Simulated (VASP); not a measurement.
Wanted: the native input for a VASP 6.6.1 run.

```yaml
Task: single point
Functional: r2SCAN
Potentials_or_basis: VASP PAW PBE potentials, release 64 (K_sv, Cl)
Cutoff: 520 eV
k_mesh: 8 × 8 × 8
Occupations: gaussian, width 0.01 eV
Spin: no spin polarisation
Dipole_correction: no
Further_INCAR_settings: ALGO = Normal; EDIFF = 1e-07; NBANDS = 15
```

KCl:

```
CELL_PARAMETERS angstrom
0.03679 3.14485 3.14485
3.14485 0.03679 3.14485
3.18164 3.18164 0.00000
ATOMIC_POSITIONS crystal
K 0.00000 0.00000 0.00000
Cl 0.50000 0.50000 0.50000
```

This cell differs from its parent crystal: shear xy strain +2.3%.

One way to write it, as run:

POSCAR

```
KCl
1.0
    0.0367947244      3.1448482400      3.1448482400
    3.1448482400      0.0367947244      3.1448482400
    3.1816429644      3.1816429644      0.0000000000
K Cl
1 1
Direct
    0.0000000000      0.0000000000      0.0000000000
    0.5000000000      0.5000000000      0.5000000000
```

INCAR.step1

```
SYSTEM = KCl
PREC = Accurate ; ENCUT = 520
ISMEAR = 0 ; SIGMA = 0.01
LREAL = .FALSE. ; LASPH = .TRUE.
NELM = 60 ; NBANDS = 15
GGA = PE ; ALGO = Normal
EDIFF = 1E-4 ; LWAVE = .TRUE.
LCHARG = .FALSE.
```

INCAR.step2

```
SYSTEM = KCl
PREC = Accurate ; ENCUT = 520
EDIFF = 1E-7 ; ISMEAR = 0
SIGMA = 0.01 ; LREAL = .FALSE.
LASPH = .TRUE. ; NELM = 60
ALGO = Normal ; ISIF = 2
LWAVE = .FALSE. ; LCHARG = .FALSE.
METAGGA = R2SCAN ; LMIXTAU = .TRUE.
NBANDS = 15 ; ISTART = 1
```

KPOINTS

```
regular mesh
0
G
  8 8 8
  0 0 0
```

Potentials or basis: VASP PAW PBE potentials, release 64 (K_sv, Cl).

Run with:

```bash
$ cat potpaw_PBE.64/K_sv/POTCAR potpaw_PBE.64/Cl/POTCAR > POTCAR
$ cp INCAR.step1 INCAR
$ mpirun -np 1 vasp_std > vasp.out
$ cp INCAR.step2 INCAR
$ mpirun -np 1 vasp_std > vasp.out
```

Results of the run:

```
Pressure               : 0.0 GPa
Band gap on the k mesh : 5.81 eV
```

Caveat: the cell differs from its parent crystal (shear xy strain +2.3%); the PAW data sets were made with another functional, which shifts forces and pressure a little.

It took 3.6 min on 1 thread of Intel(R) Xeon(R) Platinum 8559C (Emerald Rapids), on a shared host, peak memory 0.26 GiB.
